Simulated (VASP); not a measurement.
# Sr7Ti8O24 (a cell with a defect) in VASP: single point with PBE

Aim: the single point of Sr7Ti8O24 (a cell with a defect) with PBE.

Program: VASP 6.6.1. These are calculated values, not measurements. Logs are shortened: lines on timing, memory, paths and dates and some standing lists are left out, and cuts for length are marked.

### Step 1. The cell of the first run

The cell holds a defect, 39 atoms: a = 7.873 Å, b = 7.873 Å, c = 7.873 Å, α = 90.00°, β = 90.00°, γ = 90.00°.

### Step 2. Single point, PBE

Input file INCAR:

```
SYSTEM = Sr7Ti8O24
PREC = Accurate ; ENCUT = 520
EDIFF = 1E-6 ; ISMEAR = -1
SIGMA = 0.01 ; LREAL = Auto
LASPH = .True. ; NELM = 120
ALGO = Normal ; ISIF = 2
LWAVE = .False. ; LCHARG = .False.
GGA = PE ; NBANDS = 180
NELECT = 312.0 ; GGA_COMPAT = .False.
```

Input file KPOINTS:

```
Automatic mesh
0
Gamma
  2 2 2
  0.5 0.5 0.5
```

Input file POSCAR:

```
Sr7Ti8O24
1.0
    7.8730892700      0.0000000000      0.0000000000
    0.0000000000      7.8730892700      0.0000000000
    0.0000000000      0.0000000000      7.8730892700
Sr Ti O
7 8 24
Direct
   -0.0049747700     -0.0033737800     -0.0071486800
   -0.0070695800     -0.0087045700      0.4947876900
   -0.0061615000      0.4929137400     -0.0082029300
   -0.5082195400      0.4928042600      0.4937159300
    0.4954205400     -0.0058373200     -0.0045672300
    0.4971340200     -0.0083944200      0.4955124200
    0.4925109300      0.4949874300     -0.0026370500
    0.2380483200      0.2427747900      0.2463674800
    0.2385143700      0.2449173700      0.7401495800
    0.2395575300      0.7377955900      0.2460891000
    0.2399715300      0.7395085300      0.7404551000
    0.7440681000      0.2438018300      0.2445399800
    0.7436170500      0.2454383800      0.7385737400
    0.7462576200      0.7371073300      0.2443171300
    0.7452639400      0.7394426700      0.7391334200
    0.2745664100      0.0046923100      0.2413680900
    0.2383185700      0.2662366800      0.0050392600
    0.0038311100      0.2254728700      0.2623785900
    0.2419690400      0.0043577200      0.7668084400
    0.2748152000      0.2364460000      0.5041116800
    0.0038527900      0.2588973300      0.7464267500
    0.2435941300      0.5033431400      0.2589950300
    0.2656279600      0.7424129200      0.0051410900
    0.0038806900      0.7766658300      0.2382318400
    0.2730658000      0.5037189900      0.7472914400
    0.2476953500      0.7718538900      0.5044474100
    0.0040653000      0.7458174000      0.7717608600
    0.7347008500      0.0044152300      0.2667495900
    0.7688190900      0.2385754400      0.0050618800
    0.5050865400      0.2709432100      0.2378069600
    0.7674332300      0.0041852000      0.7403456900
    0.7289120700      0.2598602100      0.5038805000
    0.5050177600      0.2398147100      0.7721159700
    0.7649421900      0.5030900600      0.2308072800
    0.7419026300      0.7694184700      0.0051833000
    0.5047409400      0.7351449200      0.2661696500
    0.7358235500      0.5033087600      0.7731565600
    0.7576856600      0.7476121700      0.5040657400
    0.5047555600      0.7671277100      0.7441687700
```

Potentials or basis: VASP PAW PBE potentials, release 64 (Sr_sv, Ti_sv, O).

The run is started by

```
$ cat potpaw_PBE.64/Sr_sv/POTCAR potpaw_PBE.64/Ti_sv/POTCAR potpaw_PBE.64/O/POTCAR > POTCAR
$ mpirun -np 1 vasp_std > vasp.out
```

OUTCAR:

```text
SYSTEM = Sr7Ti8O24
   PREC = Accurate
   ENCUT = 520
   EDIFF = 1E-6
   ISMEAR = -1
   LREAL = Auto
   LASPH = .True.
   NELM = 120
   ISIF = 2
   GGA = PE
   NELECT = 312.0

 ion  position               nearest neighbor table
   1  0.995  0.997  0.993-  24 2.60  29 2.61  27 2.63  19 2.64  31 2.68  35 2.68  18 2.78  21 2.83
                            17 2.86  23 2.92  16 2.95  28 2.98   8 3.38   9 3.38  12 3.41  13 3.43
   2  0.993  0.991  0.495-  18 2.60  31 2.63  24 2.63  26 2.65  38 2.67  28 2.71  21 2.89  19 2.91
                            27 2.92  20 2.94  32 2.97  16 2.98  15 3.38  11 3.38   9 3.38   8 3.39
   3  0.994  0.493  0.992-  34 2.61  17 2.63  27 2.64  37 2.66  21 2.67  29 2.68  22 2.88  23 2.91
                            25 2.92  35 2.95  24 2.96  18 3.00  11 3.38  14 3.38   9 3.38  10 3.39
   4  0.492  0.493  0.494-  32 2.62  36 2.62  25 2.64  20 2.65  30 2.67  22 2.69  38 2.90  26 2.92
                            37 2.92  39 2.93  33 2.96  34 2.99  13 3.38  10 3.39  11 3.39  15 3.39
   5  0.495  0.994  0.995-  16 2.60  33 2.61  35 2.63  39 2.67  23 2.68  19 2.69  28 2.85  29 2.89
                            30 2.90  31 2.94  17 2.95  36 2.95  12 3.40  13 3.44  14 3.44   8 3.44
   6  0.497  0.992  0.496-  28 2.60  20 2.60  26 2.62  39 2.64  16 2.66  36 2.71  32 2.79  38 2.81
                            31 2.87  33 2.93  19 2.93  30 2.99  13 3.38  15 3.38  12 3.41  11 3.43
   7  0.493  0.495  0.997-  30 2.59  37 2.61  25 2.62  23 2.64  33 2.68  17 2.69  34 2.83  36 2.84
                            22 2.84  35 2.92  39 2.93  29 2.97  14 3.38  10 3.38  12 3.41  11 3.43
   8  0.238  0.243  0.246-  18 1.85  16 1.90  17 1.91  20 2.05  22 2.05  30 2.12   1 3.38   2 3.39
                             3 3.40   4 3.41   7 3.44   5 3.44   6 3.45
   9  0.239  0.245  0.740-  21 1.85  20 1.88  19 1.91  25 2.06  17 2.09  33 2.11   3 3.38   1 3.38
[... 23 lines left out ...]
  26  0.248  0.772  0.504-  11 1.88  10 2.05   6 2.62   2 2.65   4 2.92
  27  0.004  0.746  0.772-  11 1.87  15 2.05   1 2.63   3 2.64   2 2.92
  28  0.735  0.004  0.267-  12 1.89  14 2.11   6 2.60   2 2.71   5 2.85   1 2.98
  29  0.769  0.239  0.005-  12 1.90  13 2.11   1 2.61   3 2.68   5 2.89   7 2.97
  30  0.505  0.271  0.238-  12 1.89   8 2.12   7 2.59   4 2.67   5 2.90   6 2.99
  31  0.767  0.004  0.740-  13 1.91  15 2.09   2 2.63   1 2.68   6 2.87   5 2.94
  32  0.729  0.260  0.504-  13 1.85  12 2.05   4 2.62   6 2.79   2 2.97
  33  0.505  0.240  0.772-  13 1.90   9 2.11   5 2.61   7 2.68   6 2.93   4 2.96
  34  0.765  0.503  0.231-  14 1.85  12 2.05   3 2.61   7 2.83   4 2.99
  35  0.742  0.769  0.005-  14 1.90  15 2.11   5 2.63   1 2.68   7 2.92   3 2.95
  36  0.505  0.735  0.266-  14 1.91  10 2.09   4 2.62   6 2.71   7 2.84   5 2.95
  37  0.736  0.503  0.773-  15 1.88  13 2.05   7 2.61   3 2.66   4 2.92
  38  0.758  0.748  0.504-  15 1.85  14 2.05   2 2.67   6 2.81   4 2.90
  39  0.505  0.767  0.744-  15 1.91  11 2.10   6 2.64   5 2.67   4 2.93   7 2.93

  LATTYP: Found a simple cubic cell.
 ALAT       =     7.8730892700

  Lattice vectors:

 A1 = (   7.8730892700,   0.0000000000,   0.0000000000)
 A2 = (   0.0000000000,   7.8730892700,   0.0000000000)
 A3 = (   0.0000000000,   0.0000000000,   7.8730892700)

Analysis of symmetry for initial positions (statically):
=====================================================================
 Subroutine PRICEL returns:
 Original cell was already a primitive cell.

 Routine SETGRP: Setting up the symmetry group for a
 simple cubic supercell.

 Subroutine GETGRP returns: Found  1 space group operations
 (whereof  1 operations were pure point group operations)
 out of a pool of 48 trial point group operations.

The static configuration has the point symmetry C_1 .

Analysis of symmetry for dynamics (positions and initial velocities):
=====================================================================
 Subroutine PRICEL returns:
 Original cell was already a primitive cell.

 Routine SETGRP: Setting up the symmetry group for a
 simple cubic supercell.

 Subroutine GETGRP returns: Found  1 space group operations
 (whereof  1 operations were pure point group operations)
 out of a pool of 48 trial point group operations.

The dynamic configuration has the point symmetry C_1 .

 Subroutine INISYM returns: Found  1 space group operations
 (whereof  1 operations are pure point group operations),
 and found     1 'primitive' translations

----------------------------------------------------------------------------------------

                                     Primitive cell

  volume of cell :     488.0176

  direct lattice vectors                    reciprocal lattice vectors
     7.873089270  0.000000000  0.000000000     0.127014945  0.000000000  0.000000000
     0.000000000  7.873089270  0.000000000     0.000000000  0.127014945  0.000000000
     0.000000000  0.000000000  7.873089270     0.000000000  0.000000000  0.127014945

  length of vectors
     7.873089270  7.873089270  7.873089270     0.127014945  0.127014945  0.127014945
[... 87 lines left out ...]

Automatic generation of k-mesh.
 Grid dimensions read from file:
 generate k-points for:    2    2    2

 Generating k-lattice:

  Cartesian coordinates                     Fractional coordinates (reciprocal lattice)
     0.063507472  0.000000000  0.000000000     0.500000000  0.000000000  0.000000000
     0.000000000  0.063507472  0.000000000     0.000000000  0.500000000  0.000000000
     0.000000000  0.000000000  0.063507472     0.000000000  0.000000000  0.500000000

  Length of vectors
     0.063507472  0.063507472  0.063507472

  Shift w.r.t. Gamma in fractional coordinates (k-lattice)
     0.500000000  0.500000000  0.500000000

 Subroutine IBZKPT returns following result:
 ===========================================

 Found      4 irreducible k-points:

 Following reciprocal coordinates:
            Coordinates               Weight
  0.250000  0.250000  0.250000      2.000000
 -0.250000  0.250000  0.250000      2.000000
 -0.250000 -0.250000  0.250000      2.000000
  0.250000 -0.250000  0.250000      2.000000
   k-points           NKPTS =      4   k-points in BZ     NKDIM =      4   number of bands    NBANDS=    180
   number of dos      NEDOS =    301   number of ions     NIONS =     39
   total plane-waves  NPLWV = 216000
   dimension x,y,z NGX =    60 NGY =   60 NGZ =   60
   dimension x,y,z NGXF=   120 NGYF=  120 NGZF=  120
   ions per type =               7   8  24
   NGX,Y,Z   is equivalent  to a cutoff of  12.67, 12.67, 12.67 a.u.
   NGXF,Y,Z  is equivalent  to a cutoff of  25.34, 25.34, 25.34 a.u.
 SYSTEM =  Sr7Ti8O24
   PREC   = accura    normal or accurate (medium, high low for compatibility)
   ISTART =      0    job   : 0-new  1-cont  2-samecut
   ICHARG =      2    charge: 1-file 2-atom 10-const
   ISPIN  =      1    spin polarized calculation?
   LNONCOLLINEAR =      F non collinear calculations
   LSORBIT =      F    spin-orbit coupling
   LASPH  =      T    aspherical Exc in radial PAW
   ENCUT  =  520.0 eV  38.22 Ry    6.18 a.u.  14.64 14.64 14.64*2*pi/ulx,y,z
   NELM   =    120;   NELMIN=  2; NELMDL= -5     # of ELM steps
   EDIFF  = 0.1E-05   stopping-criterion for ELM
   LREAL  =      T    real-space projection
   EDIFFG = 0.1E-04   stopping-criterion for IOM
   NSW    =      0    number of steps for IOM
[... 5 lines left out ...]
   TEBEG  =    0.0;   TEEND  =   0.0 temperature during run
   PSTRESS=    0.0 pullay stress
   NELECT =     312.0000    total number of electrons
   NUPDOWN=      -1.0000    fix difference up-down
   EMIN   =  10.00;   EMAX   =-10.00  energy-range for DOS
   EFERMI =   0.00;   METHOD = LEGACY
   ISMEAR =    -1;   SIGMA  =   0.01  broadening in eV -4-tet -1-fermi 0-gaus
   EFERMI_NEDOS =   21; number of points for ismear=-14 and -15
   IALGO  =     38    algorithm
   IMIX   =      4    mixing-type and parameters
     AMIX     =   0.40;   BMIX     =  1.00
     AMIX_MAG =   1.60;   BMIX_MAG =  1.00
  volume/ion in A,a.u.               =      12.51        84.44
  Fermi-wavevector in a.u.,A,eV,Ry     =   1.410310  2.665099 27.061630  1.988974
  Thomas-Fermi vector in A             =   2.532277
   LORBIT       =      0    0 simple, 1 ext, 2 COOP (PROOUT), +10 PAW based schemes
   GGA     = PE    functional components
   LHFCALC =     F    Hartree Fock is set to
   AEXX    =    0.0000 exact exchange contribution
   IVDW    =     0    specifies the selected vdW correction
   LEPSILON=     F    determine dielectric tensor
   LRPA    =     F    only Hartree local field effects (RPA)
 non-spin polarized calculation
  energy-cutoff  :      520.00
  volume of cell :      488.02
 maximum number of plane-waves:     13154
 NGX is ok and might be reduce to    60
   NGX = 29   NGY = 29   NGZ = 29

 number of electron     312.0000032 magnetization

 Free energy of the ion-electron system (eV)
  ---------------------------------------------------
  ext. energy  EPLUGINS =         0.00000000
  ---------------------------------------------------
  free energy    TOTEN  =      -304.22557020 eV

  energy without entropy =     -304.22557020  energy(sigma->0) =     -304.22557020

 E-fermi :   3.5887     XC(G=0): -10.8894

 val. band max:        3.2619620993   @ k =  -0.2500  -0.2500   0.2500
 cond. band min:       6.0344301462   @ k =  -0.2500  -0.2500   0.2500
 fundamental gap:      2.7724680469
 Fermi energy:         3.5887273843

 k-point     1 :       0.2500    0.2500    0.2500
  band No.  band energies     occupation
      1     -52.9789      2.00000
      2     -52.9414      2.00000
      3     -52.9344      2.00000
      4     -52.9318      2.00000
      5     -52.9290      2.00000
      6     -52.9251      2.00000
[... 673 lines left out ...]
    167       7.0413      0.00000
    168       7.0769      0.00000
 [bands above 168 left out]

------------------------ aborting loop because EDIFF is reached ----------------------------------------

  FORCE on cell =-STRESS in cart. coord.  units (eV):
  Direction    XX          YY          ZZ          XY          YZ          ZX
  --------------------------------------------------------------------------------------
  -------------------------------------------------------------------------------------
  Total       18.9100252     19.1121386     19.2104720      0.4628673      0.3805623      0.3319324
  in kB       62.0822091     62.7457537     63.0685855      1.5196081      1.2493980      1.0897445
  external PRESSURE =      62.6321828 kB  Pullay stress =       0.0000000 kB

 VOLUME and BASIS-vectors are now :
 -----------------------------------------------------------------------------
  energy-cutoff  :      520.00
  volume of cell :      488.02
      direct lattice vectors                 reciprocal lattice vectors
     7.873089270  0.000000000  0.000000000     0.127014945  0.000000000  0.000000000
     0.000000000  7.873089270  0.000000000     0.000000000  0.127014945  0.000000000
     0.000000000  0.000000000  7.873089270     0.000000000  0.000000000  0.127014945

 POSITION                                       TOTAL-FORCE (eV/Angst)
 -----------------------------------------------------------------------------------
      7.83392      7.84653      7.81681         0.002843      0.007836      0.021096
      7.81743      7.80456      3.89551         0.021059      0.018754      0.005030
      7.82458      3.88075      7.80851         0.010365      0.018528      0.018498
      3.87183      3.87989      3.88707         0.021479      0.011347      0.018950
      3.90049      7.82713      7.83713         0.008567      0.007243      0.006723
      3.91398      7.80700      3.90121         0.004469      0.022958      0.000662
[... 31 lines left out ...]
      5.96533      5.88602      3.96855        -0.026362     -0.016915     -0.062919
      3.97399      6.03966      5.85891        -0.064619     -0.025044     -0.015445
 -----------------------------------------------------------------------------------
    total drift:                               -0.010052     -0.009532      0.006184

  FREE ENERGIE OF THE ION-ELECTRON SYSTEM (eV)
  ---------------------------------------------------
  free  energy   TOTEN  =      -304.2255702022 eV

  energy  without entropy=     -304.2255702022  energy(sigma->0) =     -304.22557020
```

It took 14 min on 1 thread of Intel Xeon Platinum 8375C at 2.90GHz (Ice Lake), shared host; peak memory 0.62 GiB.

What came out:

```
Free energy   : -304.2256 eV
Largest force : 0.177 eV/Å
```

Forces in eV/Å, atoms in the order of the input:
```
Sr   0.003  0.008  0.021
Sr   0.021  0.019  0.005
Sr   0.010  0.019  0.018
Sr   0.021  0.011  0.019
Sr   0.009  0.007  0.007
Sr   0.004  0.023  0.001
Sr   0.020  0.002  0.006
Ti   0.070  0.100  0.110
Ti   0.065  0.105  0.076
Ti   0.067  0.069  0.100
Ti   0.093  0.084  0.091
Ti   0.089  0.084  0.094
Ti   0.108  0.122  0.070
Ti   0.114  0.069  0.109
Ti   0.111  0.063  0.068
O   -0.030 -0.063 -0.022
O   -0.012 -0.022 -0.058
O   -0.052 -0.004 -0.029
O   -0.012 -0.063 -0.022
O   -0.021 -0.020 -0.053
O   -0.067 -0.023 -0.019
O   -0.016 -0.067 -0.030
O   -0.018 -0.011 -0.063
O   -0.060 -0.024 -0.022
O   -0.017 -0.070 -0.008
O   -0.006 -0.016 -0.069
O   -0.073 -0.008 -0.013
O   -0.024 -0.045 -0.027
O   -0.035 -0.031 -0.051
O   -0.055 -0.036 -0.031
O   -0.022 -0.056 -0.018
O   -0.005 -0.028 -0.047
O   -0.056 -0.029 -0.024
O   -0.035 -0.042 -0.015
O   -0.023 -0.023 -0.057
O   -0.059 -0.009 -0.019
O   -0.018 -0.050 -0.019
O   -0.026 -0.017 -0.063
O   -0.065 -0.025 -0.015
```

Caveat: the cell carries a net charge on a neutralising background, which shifts energy and pressure; the cell is charged against a uniform background, so pressure and absolute levels hang on convention.
